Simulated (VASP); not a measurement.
Write the native input for VASP 6.6.1 that does the following.

```yaml
Task: single point
Functional: PBE
Potentials_or_basis: VASP PAW PBE potentials, release 64 (Y_sv, C, F)
Cutoff: 600 eV
k_mesh: 9 × 9 × 4
Occupations: gaussian, width 0.02 eV
Spin: no spin polarisation
Dipole_correction: no
Further_INCAR_settings: ALGO = Normal; EDIFF = 1e-06; NBANDS = 28
```

The structure of Y2CF2 lies in POSCAR:

```
Y2CF2
1.0
    3.6651000015      0.0000000000      0.0000000000
   -1.8325500007      3.1740697087      0.0000000000
    0.0000000000      0.0000000000      6.2969700000
Y C F
2 1 2
Direct
    0.3333333333      0.6666666667      0.2129385626
    0.6666666667      0.3333333333      0.7870614374
    0.0000000000      0.0000000000      0.0000000000
    0.3333333333      0.6666666667      0.6137966978
    0.6666666667      0.3333333333      0.3862033022
```

These files were run (other wordings do the same):

INCAR

```
  PREC = Accurate
  ENCUT = 600
  EDIFF = 1E-6
  ISMEAR = 0
  SIGMA = 0.02
  LREAL = F
  LASPH = T
  NELM = 120
  ALGO = Normal
  ISIF = 2
  LWAVE = F
  LCHARG = F
  GGA = PE
  NBANDS = 28
  GGA_COMPAT = F
```

KPOINTS

```
regular mesh
0
Gamma
  9 9 4
```

Potentials or basis: VASP PAW PBE potentials, release 64 (Y_sv, C, F).

Launch:

```sh
$ cat potpaw_PBE.64/Y_sv/POTCAR potpaw_PBE.64/C/POTCAR potpaw_PBE.64/F/POTCAR > POTCAR
$ mpirun -np 1 vasp_std > vasp.out
```

Results of the run:

| Property | Result |
| --- | --- |
| Pressure | 2.1 GPa |
| Largest force | 0.010 eV/Å |
| Band gap on the k mesh | 1.23 eV (least direct gap 1.37 eV) |

It took 2.3 min on 1 thread of Intel(R) Xeon(R) Processor (Emerald Rapids) (shared host), peak memory 0.28 GiB.
